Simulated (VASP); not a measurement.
# MgSnO2 (P-4m2) in VASP: further runs

MgSnO2 is run at these levels: PBE; tasks: relaxation of cell and atoms, single point.

All numbers are computed with VASP 6.6.1; they aren't measurements. Logs are shortened: lines on timing, memory, paths and dates and some standing lists are left out, and cuts for length are marked.

## 1. The cell of the first run

The structure is tetragonal, space group P-4m2 (No. 115). Conventional cell: a = 3.622 Å, b = 3.622 Å, c = 5.140 Å, α = 90.00°, β = 90.00°, γ = 90.00°. Mg (site symmetry -4m2) has 4 O at 2.26 Å within 3.0 Å. Sn (site symmetry -4m2) has 4 O at 2.18 Å within 2.9 Å. O (site symmetry 2mm) has 2 Sn at 2.18 Å and 2 Mg at 2.26 Å within 2.9 Å.

The cell was generated, and may not be a known phase.

## 2. Relaxation of cell and atoms, PBE

INCAR

```
PREC = Accurate
ENCUT = 600
EDIFF = 1E-7
ISMEAR = 0
SIGMA = 0.1
LREAL = F
LASPH = T
NELM = 120
ALGO = Normal
ISIF = 3
LWAVE = F
LCHARG = F
GGA = PE
IBRION = 2
NSW = 90
EDIFFG = -0.04
GGA_COMPAT = F
NELMIN = 4
```

KPOINTS

```
Automatic mesh
0
Gamma
  6 6 4
```

POSCAR

```
MgSnO2
1.0
    3.6220301200      0.0000000000      0.0000000000
    0.0000000000      3.6220301200      0.0000000000
    0.0000000000      0.0000000000      5.1399950700
Mg Sn O
1 1 2
Direct
    0.5000000000      0.5000000000      0.5000000000
    0.0000000000      0.0000000000      0.0000000000
    0.0000000000      0.5000000000      0.2375913300
    0.5000000000      0.0000000000      0.7624086700
```

Potentials or basis: VASP PAW PBE potentials, release 64 (Mg, Sn_d, O).

The run is started by

```
cat potpaw_PBE.64/Mg/POTCAR potpaw_PBE.64/Sn_d/POTCAR potpaw_PBE.64/O/POTCAR > POTCAR
mpirun -np 1 vasp_std > vasp.out
```

OUTCAR:

```text
PREC = Accurate
   ENCUT = 600
   EDIFF = 1E-7
   ISMEAR = 0
   LREAL = F
   LASPH = T
   NELM = 120
   ISIF = 3
   GGA = PE
   IBRION = 2
   NSW = 90
   EDIFFG = -0.04
   NELMIN = 4

 ion  position               nearest neighbor table
   1  0.500  0.500  0.500-   3 2.26   4 2.26   4 2.26   3 2.26   2 3.63   2 3.63   2 3.63   2 3.63
                             2 3.63   2 3.63   2 3.63   2 3.63
   2  0.000  0.000  0.000-   3 2.18   4 2.18   3 2.18   4 2.18   1 3.63   1 3.63   1 3.63   1 3.63
                             1 3.63   1 3.63   1 3.63   1 3.63
   3  0.000  0.500  0.238-   2 2.18   2 2.18   1 2.26   1 2.26
   4  0.500  0.000  0.762-   2 2.18   2 2.18   1 2.26   1 2.26

  LATTYP: Found a simple tetragonal cell.
 ALAT       =     3.6220301200
 C/A-ratio  =     1.4190923045

  Lattice vectors:

 A1 = (   3.6220301200,   0.0000000000,   0.0000000000)
 A2 = (   0.0000000000,   3.6220301200,   0.0000000000)
 A3 = (   0.0000000000,   0.0000000000,   5.1399950700)

Analysis of symmetry for initial positions (statically):
=====================================================================
 Subroutine PRICEL returns:
 Original cell was already a primitive cell.

 Routine SETGRP: Setting up the symmetry group for a
 simple tetragonal supercell.

 Subroutine GETGRP returns: Found  8 space group operations
 (whereof  8 operations were pure point group operations)
 out of a pool of 16 trial point group operations.

The static configuration has the point symmetry D_2d.

Analysis of symmetry for dynamics (positions and initial velocities):
=====================================================================
 Subroutine PRICEL returns:
 Original cell was already a primitive cell.

 Routine SETGRP: Setting up the symmetry group for a
 simple tetragonal supercell.

 Subroutine GETGRP returns: Found  8 space group operations
 (whereof  8 operations were pure point group operations)
 out of a pool of 16 trial point group operations.

The dynamic configuration has the point symmetry D_2d.

 Subroutine INISYM returns: Found  8 space group operations
 (whereof  8 operations are pure point group operations),
 and found     1 'primitive' translations

----------------------------------------------------------------------------------------

                                     Primitive cell

  volume of cell :      67.4321

  direct lattice vectors                    reciprocal lattice vectors
     3.622030120  0.000000000  0.000000000     0.276088262  0.000000000  0.000000000
     0.000000000  3.622030120  0.000000000     0.000000000  0.276088262  0.000000000
     0.000000000  0.000000000  5.139995070     0.000000000  0.000000000  0.194552716

  length of vectors
     3.622030120  3.622030120  5.139995070     0.276088262  0.276088262  0.194552716

  position of ions in fractional coordinates (direct lattice)
     0.500000000  0.500000000  0.500000000
     0.000000000  0.000000000  0.000000000
     0.000000000  0.500000000  0.237591330
     0.500000000  0.000000000  0.762408670

  ion indices of the primitive-cell ions
   primitive index   ion index
                 1           1
                 2           2
                 3           3
                 4           4

----------------------------------------------------------------------------------------

 KPOINTS: Automatic mesh

Automatic generation of k-mesh.
 Grid dimensions read from file:
 generate k-points for:    6    6    4

 Generating k-lattice:

  Cartesian coordinates                     Fractional coordinates (reciprocal lattice)
     0.046014710  0.000000000  0.000000000     0.166666667  0.000000000  0.000000000
     0.000000000  0.046014710  0.000000000     0.000000000  0.166666667  0.000000000
     0.000000000  0.000000000  0.048638179     0.000000000  0.000000000  0.250000000

  Length of vectors
     0.046014710  0.046014710  0.048638179

  Shift w.r.t. Gamma in fractional coordinates (k-lattice)
     0.000000000  0.000000000  0.000000000

 Subroutine IBZKPT returns following result:
 ===========================================

 Found     30 irreducible k-points:

 Following reciprocal coordinates:
            Coordinates               Weight
  0.000000  0.000000  0.000000      1.000000
  0.166667  0.000000  0.000000      4.000000
  0.333333  0.000000  0.000000      4.000000
  0.500000  0.000000  0.000000      2.000000
  0.166667  0.166667  0.000000      4.000000
  0.333333  0.166667  0.000000      8.000000
[... 16 lines left out ...]
  0.333333  0.000000  0.500000      4.000000
  0.500000  0.000000  0.500000      2.000000
 [... further k-points ...]
   k-points           NKPTS =     30   k-points in BZ     NKDIM =     30   number of bands    NBANDS=     18
   number of dos      NEDOS =    301   number of ions     NIONS =      4
   total plane-waves  NPLWV =  37800
   dimension x,y,z NGX =    30 NGY =   30 NGZ =   42
   dimension x,y,z NGXF=    60 NGYF=   60 NGZF=   84
[... 13 lines left out ...]
   EDIFF  = 0.1E-06   stopping-criterion for ELM
   LREAL  =      F    real-space projection
   EDIFFG = -.4E-01   stopping-criterion for IOM
   NSW    =     90    number of steps for IOM
   IBRION =      2    ionic relax: 0-MD 1-quasi-New 2-CG
   NFREE  =      1    steps in history (QN), initial steepest desc. (CG)
   ISIF   =      3    stress and relaxation
   ISYM   =      2    0-nonsym 1-usesym 2-fastsym
   POTIM  = 0.5000    time-step for ionic-motion
   TEBEG  =    0.0;   TEEND  =   0.0 temperature during run
   PSTRESS=    0.0 pullay stress
   NELECT =      28.0000    total number of electrons
   NUPDOWN=      -1.0000    fix difference up-down
   EMIN   =  10.00;   EMAX   =-10.00  energy-range for DOS
   EFERMI =   0.00;   METHOD = LEGACY
   ISMEAR =     0;   SIGMA  =   0.10  broadening in eV -4-tet -1-fermi 0-gaus
   EFERMI_NEDOS =   21; number of points for ismear=-14 and -15
   IALGO  =     38    algorithm
   IMIX   =      4    mixing-type and parameters
     AMIX     =   0.40;   BMIX     =  1.00
     AMIX_MAG =   1.60;   BMIX_MAG =  1.00
  volume/ion in A,a.u.               =      16.86       113.76
  Fermi-wavevector in a.u.,A,eV,Ry     =   1.221346  2.308009 20.295607  1.491685
  Thomas-Fermi vector in A             =   2.356531
   LORBIT       =      0    0 simple, 1 ext, 2 COOP (PROOUT), +10 PAW based schemes
   GGA     = PE    functional components
   LHFCALC =     F    Hartree Fock is set to
   AEXX    =    0.0000 exact exchange contribution
   IVDW    =     0    specifies the selected vdW correction
   LEPSILON=     F    determine dielectric tensor
   LRPA    =     F    only Hartree local field effects (RPA)
 conjugate gradient relaxation of ions
 non-spin polarized calculation
 Gauss-broadening in eV      SIGMA  =   0.10
  energy-cutoff  :      600.00
  volume of cell :       67.43
 maximum number of plane-waves:      2276
 NGX is ok and might be reduce to    30
   NGX = 15   NGY = 15   NGZ = 21

--------------------------------------- Ionic step        1  -------------------------------------------

 number of electron      27.9999991 magnetization

 Free energy of the ion-electron system (eV)
  ---------------------------------------------------
  ext. energy  EPLUGINS =         0.00000000
  ---------------------------------------------------
  free energy    TOTEN  =       -21.01220933 eV

  energy without entropy =      -21.00481675  energy(sigma->0) =      -21.00851304

------------------------ aborting loop because EDIFF is reached ----------------------------------------

  FORCE on cell =-STRESS in cart. coord.  units (eV):
  Direction    XX          YY          ZZ          XY          YZ          ZX
  --------------------------------------------------------------------------------------
  -------------------------------------------------------------------------------------
  Total        0.1107548      0.1107548     -1.3493587      0.0000000      0.0000000      0.0000000
  in kB        2.6315175      2.6315175    -32.0605659      0.0000000      0.0000000      0.0000000
  external PRESSURE =      -8.9325103 kB  Pullay stress =       0.0000000 kB
[... 95 lines left out ...]
  FREE ENERGIE OF THE ION-ELECTRON SYSTEM (eV)
  ---------------------------------------------------
  free  energy   TOTEN  =       -21.8011097439 eV

  energy  without entropy=      -21.7998101407  energy(sigma->0) =      -21.80045994

[... ionic steps 4 to 11 ...]

--------------------------------------- Ionic step       12  -------------------------------------------

 number of electron      27.9999996 magnetization

------------------------ aborting loop because EDIFF is reached ----------------------------------------
[... 71 lines left out ...]
--------------------------------------- Ionic step       14  -------------------------------------------

 number of electron      27.9999998 magnetization

 Free energy of the ion-electron system (eV)
  ---------------------------------------------------
  ext. energy  EPLUGINS =         0.00000000
  ---------------------------------------------------
  free energy    TOTEN  =       -21.86490209 eV

  energy without entropy =      -21.86376191  energy(sigma->0) =      -21.86433200

 E-fermi :   5.4108     XC(G=0):  -9.7081

 val. band max:        5.2128170103   @ k =   0.5000   0.5000   0.2500
 cond. band min:       5.4264852749   @ k =   0.0000   0.0000   0.5000
 fundamental gap:      0.2136682646
 Fermi energy:         5.4108176881

 k-point     1 :       0.0000    0.0000    0.0000
  band No.  band energies     occupation
      1     -16.7259      2.00000
      2     -16.5366      2.00000
      3     -16.5305      2.00000
      4     -16.5005      2.00000
      5     -16.5005      2.00000
      6     -13.4149      2.00000
[... 481 lines left out ...]
      5     -16.4817      2.00000
      6     -12.8891      2.00000
[... 10 lines left out ...]
     17      10.5550      0.00000
     18      11.1730      0.00000

 [... further k-points ...]

------------------------ aborting loop because EDIFF is reached ----------------------------------------

  FORCE on cell =-STRESS in cart. coord.  units (eV):
  Direction    XX          YY          ZZ          XY          YZ          ZX
  --------------------------------------------------------------------------------------
  -------------------------------------------------------------------------------------
  Total       -0.1069763     -0.1069763     -0.1468992      0.0000000      0.0000000      0.0000000
  in kB       -2.6964930     -2.6964930     -3.7028064      0.0000000      0.0000000      0.0000000
  external PRESSURE =      -3.0319308 kB  Pullay stress =       0.0000000 kB
[... 19 lines left out ...]
  FREE ENERGIE OF THE ION-ELECTRON SYSTEM (eV)
  ---------------------------------------------------
  free  energy   TOTEN  =       -21.8649020882 eV

  energy  without entropy=      -21.8637619103  energy(sigma->0) =      -21.86433200

 reached required accuracy - stopping structural energy minimisation
```

Wall time 5.9 min (1 thread of Intel Xeon 8259CL, shared host); peak memory 0.24 GiB.

What came out:

```
Free energy                           : -21.8649 eV
Relaxed volume                        : 15.89 Å³/atom
Relaxed cell                          : a = 3.461 Å, b = 3.461 Å, c = 5.308 Å, α = 90.00°, β = 90.00°, γ = 90.00°
Space group after relaxing (to 0.1 Å) : P-4m2 (No. 115)
Energy gained by relaxing             : 213.2 meV/atom
Ionic steps                           : 14
Pressure after relaxing               : -0.3 GPa
Largest force after relaxing          : 0.006 eV/Å
Band gap on the k mesh                : zero (bands 14 and 15 overlap by 0.12 eV)
```

Forces in eV/Å, atoms in the order of the input:
```
Mg   0.000  0.000  0.000
Sn   0.000  0.000  0.000
O    0.000  0.000 -0.006
O    0.000  0.000  0.006
```

Step by step:
| step | energy change (eV) | largest force (eV/Å) | pressure (GPa) | volume (Å³) |
| --- | --- | --- | --- | --- |
| 1 | 0.0000 | 1.9171 | -0.89 | 67.43 |
| 2 | -0.3508 | 1.6277 | -1.07 | 66.51 |
| 3 | -0.7889 | 0.1558 | -0.24 | 63.72 |
| 4 | -0.7946 | 0.0840 | -0.42 | 64.03 |
| 5 | -0.7945 | 0.0308 | -0.39 | 63.96 |
| 6 | -0.8063 | 0.0644 | 0.39 | 63.34 |
| 7 | -0.8115 | 0.2092 | 1.48 | 62.50 |
| 8 | -0.8181 | 0.2409 | 1.14 | 62.72 |
| 9 | -0.8311 | 0.3356 | 0.14 | 63.37 |
| 10 | -0.8223 | 0.5088 | -1.75 | 64.52 |
| 11 | -0.8336 | 0.3857 | -0.41 | 63.71 |
| 12 | -0.8436 | 0.2720 | -0.38 | 63.67 |
| 13 | -0.8525 | 0.0479 | -0.32 | 63.58 |
| 14 | -0.8527 | 0.0055 | -0.30 | 63.56 |

Final structure:
```xyz
4
Lattice="3.4606 0.0000 0.0000 0.0000 3.4606 0.0000 0.0000 0.0000 5.3077" Properties=species:S:1:pos:R:3 pbc="T T T"
Mg    1.7303    1.7303    2.6539
Sn    0.0000    0.0000    0.0000
O     3.4606    1.7303    1.5947
O     1.7303    0.0000    3.7130
```

Levels at points of the mesh, in eV from the Fermi level:
| k point | band 11 | band 12 | band 13 | band 14 | band 15 | band 16 | band 17 | band 18 |
| --- | --- | --- | --- | --- | --- | --- | --- | --- |
| (0.00, 0.00, 0.00) | -3.94 | -3.17 | -3.17 | -3.15 | 1.20 | 4.82 | 5.20 | 5.20 |
| (0.50, 0.00, 0.00) | -4.87 | -3.58 | -3.37 | -0.66 | 0.53 | 3.65 | 6.04 | 6.09 |
| (0.50, 0.50, 0.00) | -4.50 | -4.48 | -4.13 | -0.57 | 0.04 | 0.04 | 4.80 | 6.42 |
| (0.00, 0.00, 0.50) | -3.80 | -3.52 | -3.52 | -1.16 | 0.02 | 5.20 | 5.20 | 5.34 |
| (0.50, 0.00, 0.50) | -3.79 | -3.58 | -3.34 | -1.64 | 0.43 | 3.61 | 5.14 | 5.76 |
| (0.50, 0.50, 0.50) | -4.81 | -4.81 | -4.41 | 0.13 | 1.21 | 1.21 | 4.82 | 6.55 |

Caveat: semilocal functionals underestimate gaps, and a narrow one can read as zero; spin-orbit coupling is left out, which moves the levels of the heavy elements.

## 3. Single point, PBE

INCAR

```
PREC = Accurate ; ENCUT = 600
EDIFF = 1E-6 ; ISMEAR = 0
SIGMA = 0.2 ; LREAL = F
LASPH = T ; NELM = 120
ALGO = Normal ; ISIF = 2
LWAVE = F ; LCHARG = T
GGA = PE ; LELF = T
LVHAR = T ; NBANDS = 38
GGA_COMPAT = F
```

KPOINTS

```
Automatic mesh
0
Gamma
  6 4 4
```

POSCAR

```
MgSnO2
1.0
   -3.4635076019      0.0000000000      0.0000000000
    0.0000000000      0.0000000000     -5.2986837497
    0.0000000000     -6.9270152037      0.0000000000
Mg Sn O
2 2 4
Direct
    0.5000000000      0.5000000000      0.7500000000
    0.5000000000      0.5000000000      0.2500000000
    1.0000000000      0.0000000000      0.5000000000
    0.0000000000      0.0000000000      0.0000000000
    0.0000000000      0.6998376010      0.7500000000
    0.0000000000      0.6998376010      0.2500000000
    0.5000000000      0.3001623990      1.0000000000
    0.5000000000      0.3001623990      0.5000000000
```

Potentials or basis: VASP PAW PBE potentials, release 64 (Mg, Sn_d, O).

The run is started by

```
cat potpaw_PBE.64/Mg/POTCAR potpaw_PBE.64/Sn_d/POTCAR potpaw_PBE.64/O/POTCAR > POTCAR
mpirun -np 1 vasp_std > vasp.out
```

It took 2.8 min on 1 thread of Intel Xeon 8259CL, shared host; peak memory 0.36 GiB.

It converged, with:

| Item | Value |
| --- | --- |
| Free energy | -43.7233 eV |
| Pressure | -0.3 GPa |
| Largest force | 0.017 eV/Å |
| Band gap on the k mesh | zero (bands 28 and 29 overlap by 0.13 eV) |

Forces on the atoms (eV/Å):
```
Mg   0.000  0.000  0.001
Mg   0.000  0.000  0.001
Sn   0.000  0.000 -0.002
Sn   0.000  0.000 -0.002
O    0.000  0.000  0.017
O    0.000  0.000  0.017
O    0.000  0.000 -0.016
O    0.000  0.000 -0.016
```

Levels at points of the mesh, in eV from the Fermi level:
| k point | band 24 | band 25 | band 26 | band 27 | band 28 | band 29 | band 30 | band 31 | band 32 | band 33 |
| --- | --- | --- | --- | --- | --- | --- | --- | --- | --- | --- |
| (0.00, 0.00, 0.00) | -3.38 | -3.17 | -3.17 | -3.15 | -0.65 | 0.55 | 1.20 | 3.65 | 4.83 | 5.21 |
| (0.50, 0.00, 0.00) | -4.12 | -3.58 | -3.38 | -0.65 | -0.55 | 0.06 | 0.06 | 0.55 | 3.65 | 4.82 |
| (0.00, 0.50, 0.00) | -3.53 | -3.53 | -3.35 | -1.62 | -1.14 | 0.02 | 0.46 | 3.61 | 5.14 | 5.21 |
| (0.50, 0.50, 0.00) | -3.79 | -3.58 | -3.35 | -1.62 | 0.15 | 0.46 | 1.23 | 1.23 | 3.61 | 4.83 |
| (0.00, 0.00, 0.50) | -3.91 | -3.22 | -3.22 | -1.63 | -1.63 | 1.51 | 1.51 | 3.02 | 3.02 | 5.61 |
| (0.50, 0.00, 0.50) | -4.13 | -4.01 | -4.01 | -0.64 | -0.64 | 0.37 | 0.37 | 2.21 | 2.21 | 5.34 |
| (0.00, 0.50, 0.50) | -3.69 | -3.44 | -3.44 | -1.26 | -1.26 | 1.61 | 1.61 | 2.02 | 2.02 | 5.45 |
| (0.50, 0.50, 0.50) | -3.95 | -3.82 | -3.82 | -0.66 | -0.66 | 0.90 | 0.90 | 2.57 | 2.57 | 4.99 |

Caveat: semilocal functionals underestimate gaps, and a narrow one can read as zero; spin-orbit coupling is left out, which moves the levels of the heavy elements.

## 4. Single point, PBE

This run uses another cell than the first one, of 15.89 Å³/atom.

INCAR

```
  PREC = Accurate
  ENCUT = 600
  EDIFF = 1E-6
  ISMEAR = 0
  SIGMA = 0.1
  LREAL = F
  LASPH = T
  NELM = 120
  ALGO = Normal
  ISIF = 2
  LWAVE = F
  LCHARG = T
  GGA = PE
  LELF = T
  LVHAR = T
  NBANDS = 22
  GGA_COMPAT = F
```

KPOINTS

```
Automatic mesh
0
Gamma
  14 14 10
```

POSCAR

```
MgSnO2
1.0
    3.4635076019      0.0000000000      0.0000000000
    0.0000000000      3.4635076019      0.0000000000
    0.0000000000      0.0000000000      5.2986837497
Mg Sn O
1 1 2
Direct
    0.5000000000      0.5000000000      0.5000000000
    0.0000000000      0.0000000000      0.0000000000
    0.0000000000      0.5000000000      0.3001623990
    0.5000000000      0.0000000000      0.6998376010
```

The run is started by

```
cat potpaw_PBE.64/Mg/POTCAR potpaw_PBE.64/Sn_d/POTCAR potpaw_PBE.64/O/POTCAR > POTCAR
mpirun -np 1 vasp_std > vasp.out
```

It took 3.9 min on 1 thread of Intel Xeon 8259CL, shared host; peak memory 0.47 GiB.

Results (log left out):

- Free energy: -21.8609 eV
- Pressure: -0.3 GPa
- Largest force: 0.027 eV/Å
- Band gap on the k mesh: zero (bands 14 and 15 overlap by 0.13 eV)

Forces on the atoms (eV/Å):
```
Mg   0.000  0.000  0.000
Sn   0.000  0.000  0.000
O    0.000  0.000  0.027
O    0.000  0.000 -0.027
```

Levels at points of the mesh, in eV from the Fermi level:
| k point | band 10 | band 11 | band 12 | band 13 | band 14 | band 15 | band 16 | band 17 | band 18 | band 19 |
| --- | --- | --- | --- | --- | --- | --- | --- | --- | --- | --- |
| (0.00, 0.00, 0.00) | -4.19 | -4.00 | -3.24 | -3.24 | -3.22 | 1.13 | 4.75 | 5.13 | 5.13 | 6.50 |
| (0.50, 0.00, 0.00) | -5.16 | -4.93 | -3.65 | -3.45 | -0.72 | 0.48 | 3.58 | 5.96 | 6.02 | 6.43 |
| (0.50, 0.50, 0.00) | -4.57 | -4.57 | -4.55 | -4.19 | -0.62 | -0.02 | -0.02 | 4.74 | 6.35 | 7.80 |
| (0.00, 0.00, 0.50) | -3.87 | -3.87 | -3.60 | -3.60 | -1.21 | -0.05 | 5.14 | 5.14 | 5.27 | 7.20 |
| (0.50, 0.00, 0.50) | -4.04 | -3.86 | -3.65 | -3.42 | -1.70 | 0.38 | 3.54 | 5.06 | 5.69 | 8.03 |
| (0.50, 0.50, 0.50) | -5.19 | -4.88 | -4.88 | -4.48 | 0.08 | 1.16 | 1.16 | 4.76 | 5.85 | 5.85 |

Caveat: semilocal functionals underestimate gaps, and a narrow one can read as zero; spin-orbit coupling is left out, which moves the levels of the heavy elements.

## 5. Summary

| task | cell | k mesh | smearing | gap on the mesh (eV) | pressure (GPa) | largest force (eV/Å) |
| --- | --- | --- | --- | --- | --- | --- |
| relaxation of cell and atoms | relaxed from a = 3.622, b = 3.622, c = 5.140 Å, 4 atoms, atomic positions A | 6 × 6 × 4 | gaussian 0.1 eV | none | -0.3 | 0.01 |
| single point | a = 3.464, b = 5.299, c = 6.927 Å, 8 atoms, atomic positions B | 6 × 4 × 4 | gaussian 0.2 eV | none | -0.3 | 0.02 |
| single point | a = 3.464, b = 3.464, c = 5.299 Å, 4 atoms, atomic positions C | 14 × 14 × 10 | gaussian 0.1 eV | none | -0.3 | 0.03 |

Alike in all rows: level PBE; potentials or basis VASP PAW PBE potentials, release 64 (Mg, Sn_d, O); no spin polarisation; cutoff (eV) 600.

Caveats: semilocal functionals underestimate gaps, and a narrow one can read as zero; spin-orbit coupling is left out, which moves the levels of the heavy elements.

Total energies depend on the potentials used, so only differences within one code and one set of settings carry meaning.

The gap in the log of VASP goes by the Fermi energy; the results here count the filled bands.